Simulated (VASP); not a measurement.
# GaAs (P1) in VASP: single point with r2SCAN

Aim: the single point of GaAs with r2SCAN.

All numbers are computed with VASP 6.6.1; they aren't measurements. Logs are shortened: lines on timing, memory, paths and dates and some standing lists are left out, and cuts for length are marked.

**1. The cell of the first run**

The typed cell holds 36 atoms: a = 12.198 Å, b = 12.198 Å, c = 8.132 Å, α = 60.00°, β = 60.00°, γ = 60.00°.

**2. Single point, r2SCAN**

Input file POSCAR:

```
GaAs
1.0
    0.0000000000      8.6252730000      8.6252730000
    8.6252730000      0.0000000000      8.6252730000
    5.7501820000      5.7501820000      0.0000000000
Ga As
18 18
Direct
    0.0076670000     -0.0021740000      0.0019420000
   -0.0013600000     -0.0024640000      0.4947140000
   -0.0029730000      0.3347170000     -0.0026930000
   -0.0024380000      0.3342130000      0.5011310000
   -0.0050420000      0.6714000000     -0.0062250000
   -0.0008090000      0.6682500000      0.4821210000
    0.3379260000     -0.0036290000     -0.0010480000
    0.3277310000      0.0073370000      0.5028330000
    0.3294200000      0.3343010000     -0.0111690000
    0.3292070000      0.3387270000      0.5044180000
    0.3327120000      0.6629310000      0.0007680000
    0.3355030000      0.6652500000      0.5035940000
    0.6627080000     -0.0001060000     -0.0038030000
    0.6590390000     -0.0005710000      0.4986080000
    0.6684540000      0.3321610000     -0.0000560000
    0.6676470000      0.3399550000      0.5046960000
    0.6683280000      0.6732200000     -0.0069160000
    0.6689770000      0.6709890000      0.5106090000
    0.0838140000      0.0860720000      0.1181030000
    0.0805660000      0.0816530000      0.6235890000
    0.0728470000      0.4205710000      0.1230720000
    0.0835060000      0.4138650000      0.6259420000
    0.0826560000      0.7500630000      0.1260770000
    0.0825670000      0.7490510000      0.6222280000
    0.4095600000      0.0838020000      0.1163420000
    0.4162060000      0.0834640000      0.6172070000
    0.4171340000      0.4104780000      0.1249510000
    0.4145180000      0.4099480000      0.6204340000
    0.4195270000      0.7493840000      0.1221830000
    0.4151750000      0.7549490000      0.6229620000
    0.7464450000      0.0824850000      0.1281070000
    0.7490920000      0.0855920000      0.6178470000
    0.7488590000      0.4151660000      0.1217800000
    0.7524680000      0.4181600000      0.6220720000
    0.7524260000      0.7530490000      0.1259280000
    0.7540580000      0.7552350000      0.6262610000
```

Input file INCAR.step1:

```
ALGO = Normal ; EDIFF = 1E-5
ENCUT = 550 ; GGA = PE
GGA_COMPAT = F ; ISMEAR = -1
KPAR = 4 ; LASPH = T
LCHARG = F ; LREAL = Auto
LWAVE = T ; NBANDS = 186
NELM = 120 ; PREC = Accurate
SIGMA = 0.1
```

Input file INCAR.step2:

```
ALGO = Normal ; EDIFF = 1E-6
ENCUT = 550 ; GGA_COMPAT = F
ISIF = 2 ; ISMEAR = -1
ISTART = 1 ; KPAR = 4
LASPH = T ; LCHARG = F
LMIXTAU = T ; LREAL = Auto
LWAVE = F ; METAGGA = R2SCAN
NBANDS = 186 ; NELM = 120
PREC = Accurate ; SIGMA = 0.1
```

Input file KPOINTS:

```
k-points
0
Gamma
  2 2 3
```

Potentials or basis: VASP PAW PBE potentials, release 64 (Ga_d, As).

On the command line:

```
$ cat potpaw_PBE.64/Ga_d/POTCAR potpaw_PBE.64/As/POTCAR > POTCAR
$ cp INCAR.step1 INCAR
$ mpirun -np 4 vasp_std > vasp.out
$ cp INCAR.step2 INCAR
$ mpirun -np 4 vasp_std > vasp.out
```

OUTCAR:

```text
EDIFF = 1E-6
   ENCUT = 550
   ISIF = 2
   ISMEAR = -1
   ISTART = 1
   LASPH = T
   LREAL = Auto
   METAGGA = R2SCAN
   NELM = 120
   PREC = Accurate

 ion  position               nearest neighbor table
   1  0.008  0.998  0.002-  19 2.41  23 2.47  20 2.52  31 2.60
   2  0.999  0.998  0.495-  24 2.48  32 2.49  19 2.50  20 2.51
   3  0.997  0.335  0.997-  21 2.45  22 2.47  33 2.47  19 2.48
   4  0.998  0.334  0.501-  34 2.44  22 2.48  21 2.51  20 2.52
   5  0.995  0.671  0.994-  35 2.42  24 2.47  21 2.50  23 2.54
   6  0.999  0.668  0.482-  23 2.37  36 2.45  22 2.54  24 2.57
[... 28 lines left out ...]
  35  0.752  0.753  0.126-   5 2.42  13 2.46  17 2.52  18 2.55
  36  0.754  0.755  0.626-  17 2.44  14 2.44   6 2.45  18 2.45

  LATTYP: Found a base centered monoclinic cell.
 ALAT       =    17.7232512202
 B/A-ratio  =     0.6882472016
 C/A-ratio  =     0.4588314677
 COS(beta)  =    -0.2294157339

  Lattice vectors:

 A1 = (  -5.7501820000,   2.8750910000,   8.6252730000)
 A2 = (   2.8750910000,  -5.7501820000,   8.6252730000)
 A3 = (   5.7501820000,   5.7501820000,   0.0000000000)

Analysis of symmetry for initial positions (statically):
=====================================================================
 Subroutine PRICEL returns:
 Original cell was already a primitive cell.

 Routine SETGRP: Setting up the symmetry group for a
 base centered monoclinic supercell.

 Subroutine GETGRP returns: Found  1 space group operations
 (whereof  1 operations were pure point group operations)
 out of a pool of  4 trial point group operations.

The static configuration has the point symmetry C_1 .

Analysis of symmetry for dynamics (positions and initial velocities):
=====================================================================
 Subroutine PRICEL returns:
 Original cell was already a primitive cell.

 Routine SETGRP: Setting up the symmetry group for a
 base centered monoclinic supercell.

 Subroutine GETGRP returns: Found  1 space group operations
 (whereof  1 operations were pure point group operations)
 out of a pool of  4 trial point group operations.

The dynamic configuration has the point symmetry C_1 .

 Subroutine INISYM returns: Found  1 space group operations
 (whereof  1 operations are pure point group operations),
 and found     1 'primitive' translations

----------------------------------------------------------------------------------------

                                     Primitive cell

  volume of cell :     855.5734

  direct lattice vectors                    reciprocal lattice vectors
     0.000000000  8.625273000  8.625273000    -0.057969180  0.057969180  0.057969180
     8.625273000  0.000000000  8.625273000     0.057969180 -0.057969180  0.057969180
     5.750182000  5.750182000  0.000000000     0.086953769  0.086953769 -0.086953769

  length of vectors
    12.197978056 12.197978056  8.131985371     0.100405564  0.100405564  0.150608347

  position of ions in fractional coordinates (direct lattice)
     0.007667000  0.997826000  0.001942000
     0.998640000  0.997536000  0.494714000
     0.997027000  0.334717000  0.997307000
     0.997562000  0.334213000  0.501131000
     0.994958000  0.671400000  0.993775000
     0.999191000  0.668250000  0.482121000
[... 28 lines left out ...]
     0.752426000  0.753049000  0.125928000
     0.754058000  0.755235000  0.626261000

  ion indices of the primitive-cell ions
   primitive index   ion index
                 1           1
                 2           2
                 3           3
                 4           4
                 5           5
                 6           6
[... 28 lines left out ...]
                35          35
                36          36

----------------------------------------------------------------------------------------

 KPOINTS: k-points
[... 20 lines left out ...]
|           W    W    AA    RRRRR   N    N  II  N    N   GGGG   !!!           |
|           W    W   A  A   R    R  NN   N  II  NN   N  G    G  !!!           |
|           W    W  A    A  R    R  N N  N  II  N N  N  G       !!!           |
|           W WW W  AAAAAA  RRRRR   N  N N  II  N  N N  G  GGG   !            |
|           WW  WW  A    A  R   R   N   NN  II  N   NN  G    G                |
|           W    W  A    A  R    R  N    N  II  N    N   GGGG   !!!           |
|                                                                             |
|     Your reciprocal lattice and k-lattice belong to different lattice       |
|     classes:                                                                |
|                                                                             |
|        The reciprocal lattice is base-centered monoclinic,                  |
|        whereas your k-lattice is body-centered cubic.                       |
|                                                                             |
|     Results are often still useful ...                                      |
|                                                                             |
 -----------------------------------------------------------------------------

 Subroutine IBZKPT returns following result:
 ===========================================

 Found      8 irreducible k-points:

 Following reciprocal coordinates:
            Coordinates               Weight
  0.000000  0.000000  0.000000      1.000000
  0.500000  0.000000  0.000000      1.000000
  0.000000  0.500000  0.000000      1.000000
  0.500000  0.500000  0.000000      1.000000
  0.000000  0.000000  0.333333      2.000000
  0.500000  0.000000  0.333333      2.000000
  0.000000  0.500000 -0.333333      2.000000
  0.500000  0.500000  0.333333      2.000000
   k-points           NKPTS =      8   k-points in BZ     NKDIM =      8   number of bands    NBANDS=    186
   number of dos      NEDOS =    301   number of ions     NIONS =     36
   total plane-waves  NPLWV = 589824
   dimension x,y,z NGX =    96 NGY =   96 NGZ =   64
   dimension x,y,z NGXF=   192 NGYF=  192 NGZF=  128
   ions per type =              18  18
   NGX,Y,Z   is equivalent  to a cutoff of  13.08, 13.08, 13.08 a.u.
   NGXF,Y,Z  is equivalent  to a cutoff of  26.17, 26.17, 26.17 a.u.
 SYSTEM =  unknown system
   PREC   = accura    normal or accurate (medium, high low for compatibility)
   ISTART =      1    job   : 0-new  1-cont  2-samecut
   ICHARG =      0    charge: 1-file 2-atom 10-const
   ISPIN  =      1    spin polarized calculation?
   LNONCOLLINEAR =      F non collinear calculations
   LSORBIT =      F    spin-orbit coupling
   LASPH  =      T    aspherical Exc in radial PAW
   ENCUT  =  550.0 eV  40.42 Ry    6.36 a.u.  23.33 23.33 15.55*2*pi/ulx,y,z
   NELM   =    120;   NELMIN=  2; NELMDL=  0     # of ELM steps
   EDIFF  = 0.1E-05   stopping-criterion for ELM
   LREAL  =      T    real-space projection
   EDIFFG = 0.1E-04   stopping-criterion for IOM
   NSW    =      0    number of steps for IOM
   IBRION =     -1    ionic relax: 0-MD 1-quasi-New 2-CG
   NFREE  =      0    steps in history (QN), initial steepest desc. (CG)
   ISIF   =      2    stress and relaxation
   ISYM   =      2    0-nonsym 1-usesym 2-fastsym
   POTIM  = 0.5000    time-step for ionic-motion
   TEBEG  =    0.0;   TEEND  =   0.0 temperature during run
   PSTRESS=    0.0 pullay stress
   NELECT =     324.0000    total number of electrons
   NUPDOWN=      -1.0000    fix difference up-down
   EMIN   =  10.00;   EMAX   =-10.00  energy-range for DOS
   EFERMI =   0.00;   METHOD = LEGACY
   ISMEAR =    -1;   SIGMA  =   0.10  broadening in eV -4-tet -1-fermi 0-gaus
   EFERMI_NEDOS =   21; number of points for ismear=-14 and -15
   IALGO  =     38    algorithm
   IMIX   =      4    mixing-type and parameters
     AMIX     =   0.40;   BMIX     =  1.00
     AMIX_MAG =   1.60;   BMIX_MAG =  1.00
  volume/ion in A,a.u.               =      23.77       160.38
  Fermi-wavevector in a.u.,A,eV,Ry     =   1.184415  2.238221 19.086797  1.402840
  Thomas-Fermi vector in A             =   2.320630
   LORBIT       =      0    0 simple, 1 ext, 2 COOP (PROOUT), +10 PAW based schemes
   METAGGA = R2SCAN    functional components
   LHFCALC =     F    Hartree Fock is set to
   AEXX    =    0.0000 exact exchange contribution
   IVDW    =     0    specifies the selected vdW correction
   LEPSILON=     F    determine dielectric tensor
   LRPA    =     F    only Hartree local field effects (RPA)
 non-spin polarized calculation
  energy-cutoff  :      550.00
  volume of cell :      855.57
 maximum number of plane-waves:     25081
 NGX is ok and might be reduce to    96
   NGX = 47   NGY = 47   NGZ = 31

 number of electron     324.0000009 magnetization

 Free energy of the ion-electron system (eV)
  ---------------------------------------------------
  ext. energy  EPLUGINS =         0.00000000
  ---------------------------------------------------
  free energy    TOTEN  =      -485.58537562 eV

  energy without entropy =     -485.57024198  energy(sigma->0) =     -485.57780880

 E-fermi :   3.5919     XC(G=0): -10.0114

 val. band max:        3.2796773477   @ k =   0.0000   0.0000   0.0000
 cond. band min:       3.8023554598   @ k =   0.0000   0.0000   0.0000
 fundamental gap:      0.5226781121
 Fermi energy:         3.5919246612

 k-point     1 :       0.0000    0.0000    0.0000
  band No.  band energies     occupation
      1     -12.1658      2.00000
      2     -12.1277      2.00000
      3     -12.1264      2.00000
      4     -12.1090      2.00000
      5     -12.0978      2.00000
      6     -12.0971      2.00000
[... 1405 lines left out ...]
    173       6.6572      0.00000
    174       6.7216      0.00000
 [bands above 174 left out]

------------------------ aborting loop because EDIFF is reached ----------------------------------------

  FORCE on cell =-STRESS in cart. coord.  units (eV):
  Direction    XX          YY          ZZ          XY          YZ          ZX
  --------------------------------------------------------------------------------------
  -------------------------------------------------------------------------------------
  Total      -13.6827927    -13.8677837    -13.6088600      1.5949207      2.0607277      0.7526847
  in kB      -25.6228860    -25.9693067    -25.4844370      2.9867054      3.8589923      1.4095042
  external PRESSURE =     -25.6922099 kB  Pullay stress =       0.0000000 kB

 VOLUME and BASIS-vectors are now :
 -----------------------------------------------------------------------------
  energy-cutoff  :      550.00
  volume of cell :      855.57
      direct lattice vectors                 reciprocal lattice vectors
     0.000000000  8.625273000  8.625273000    -0.057969180  0.057969180  0.057969180
     8.625273000  0.000000000  8.625273000     0.057969180 -0.057969180  0.057969180
     5.750182000  5.750182000  0.000000000     0.086953769  0.086953769 -0.086953769

 POSITION                                       TOTAL-FORCE (eV/Angst)
 -----------------------------------------------------------------------------------
      8.61769      0.07730      8.67265         0.054805     -0.837641     -0.460756
     11.44872     11.45824     17.21756         0.111872      0.017735      0.087368
      8.62172     14.33433     11.48666         0.034728     -0.081061     -0.199242
      5.76427     11.48584     11.48692        -0.492660      0.164201      0.063006
     11.50540     14.29617     14.37279        -0.124256      0.344431      0.219656
      8.53612     11.39058     14.38213         0.528905      1.111178     -0.193514
[... 28 lines left out ...]
      7.21936      7.21399     12.98513         0.232309     -0.202983     -0.620836
     10.11522     10.10507     13.01806        -0.261646     -0.205369     -0.247558
 -----------------------------------------------------------------------------------
    total drift:                                0.008094      0.000649     -0.008666

  FREE ENERGIE OF THE ION-ELECTRON SYSTEM (eV)
  ---------------------------------------------------
  free  energy   TOTEN  =      -485.5853756247 eV

  energy  without entropy=     -485.5702419820  energy(sigma->0) =     -485.57780880
```

Wall time 30 min (4 MPI ranks of AMD EPYC 9R45 (Zen 5), shared host); peak memory 1.8 GiB.

Results:

* Free energy: -485.5854 eV
* Pressure: -2.6 GPa
* Largest force: 1.754 eV/Å
* Band gap on the k mesh: 0.52 eV

Forces on the atoms (eV/Å):
```
Ga   0.055 -0.838 -0.461
Ga   0.112  0.018  0.087
Ga   0.035 -0.081 -0.199
Ga  -0.493  0.164  0.063
Ga  -0.124  0.344  0.220
Ga   0.529  1.111 -0.194
Ga  -0.352 -0.781 -0.428
Ga  -0.722 -0.463 -0.233
Ga   0.418  0.182 -0.308
Ga  -1.247 -0.574 -0.567
Ga  -0.091  0.184  0.160
Ga  -0.177 -0.244 -0.094
Ga   0.204 -0.068  0.362
Ga   0.156  0.171  0.775
Ga  -0.133 -0.161 -0.344
Ga  -0.866 -0.491 -0.556
Ga   0.021  0.597 -0.435
Ga  -0.313 -0.476 -0.215
As   0.064  0.523  0.170
As   0.227 -0.023  0.015
As  -0.045  0.523  0.439
As   0.213 -0.477  0.153
As  -0.709 -0.487  0.309
As  -0.354 -0.115  0.043
As   0.658  0.910  0.534
As   0.857  0.177 -0.001
As   0.142 -0.276  0.077
As   0.937  0.629  1.343
As  -0.026  0.029 -0.349
As  -0.049  0.306 -0.028
As  -0.506  0.016  0.274
As   0.184 -0.077 -0.156
As   0.662  0.053  0.360
As   0.763  0.102  0.051
As   0.232 -0.203 -0.621
As  -0.262 -0.205 -0.248
```

Stress tensor (GPa, compression positive):
```
-2.56  0.30  0.14
 0.30 -2.60  0.39
 0.14  0.39 -2.55
```

Levels at points of the mesh, in eV from the valence-band top:
| k point | band 160 | band 161 | band 162 | band 163 | band 164 | band 165 |
| --- | --- | --- | --- | --- | --- | --- |
| (0.00, 0.00, 0.00) | -0.10 | -0.02 | 0.00 | 0.52 | 1.11 | 1.25 |
| (0.50, 0.00, 0.00) | -0.43 | -0.38 | -0.30 | 1.13 | 1.67 | 1.72 |
| (0.00, 0.50, 0.00) | -0.45 | -0.36 | -0.30 | 1.09 | 1.63 | 1.72 |
| (0.50, 0.50, 0.00) | -0.94 | -0.63 | -0.51 | 1.18 | 1.72 | 1.87 |

Caveat: semilocal functionals underestimate gaps, and a narrow one can read as zero; the PAW data sets were made with another functional, which shifts forces and pressure a little.
